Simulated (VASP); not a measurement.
## GaSiGeP: single point with PBE+D3(BJ)

System: GaSiGeP, a slab with vacuum.

```xyz
4
Lattice="3.9009 0.0000 0.0000 -1.9505 3.3783 0.0000 0.0000 0.0000 18.4848" Properties=species:S:1:pos:R:3 pbc="T T T"
Ga    0.0000    2.2522    4.9650
P     1.9505    1.1261    4.5000
Si   -0.6502    4.5044    8.7337
Ge    1.3003    3.3783    8.0979
```

This cell differs from its parent crystal: layers slid over each other, then relaxed in part.

```json
{
 "Program": "VASP 6.6.1",
 "Task": "single point",
 "Functional": "PBE",
 "Dispersion": "D3(BJ)",
 "Potentials or basis": "VASP PAW PBE potentials, release 64 (Ga_d, P, Si, Ge_d)",
 "Cutoff": "410 eV",
 "k mesh": "9 × 9 × 1",
 "Occupations": "gaussian, width 0.1 eV",
 "Spin": "no spin polarisation",
 "Dipole correction": "yes",
 "Further INCAR settings": "ALGO = Normal; EDIFF = 1e-06; NBANDS = 26; NELMDL = -8"
}
```

The largest force is 0.086 eV/Å and the band gap on the k mesh is 0.38 eV (least direct gap 0.40 eV). The dispersion energy per atom is -0.219 eV.

Forces in eV/Å, atoms in the order of the input:
```
Ga   0.051 -0.001  0.004
P    0.050  0.054 -0.004
Si  -0.065  0.025 -0.009
Ge  -0.036 -0.077  0.009
```

Levels at points of the mesh, in eV from the valence-band top:
```tsv
k point	band 16	band 17	band 18	band 19	band 20	band 21
(0.00, 0.00, 0.00)	-0.74	-0.48	-0.46	1.34	1.70	2.76
```

Run time: 6.2 min on 1 thread of Intel(R) Xeon(R) Processor (Emerald Rapids), with other jobs on the host, peak memory 0.45 GiB.

Caveat: the cell differs from its parent crystal (layers slid over each other, then relaxed in part); semilocal functionals underestimate gaps, and a narrow one can read as zero.
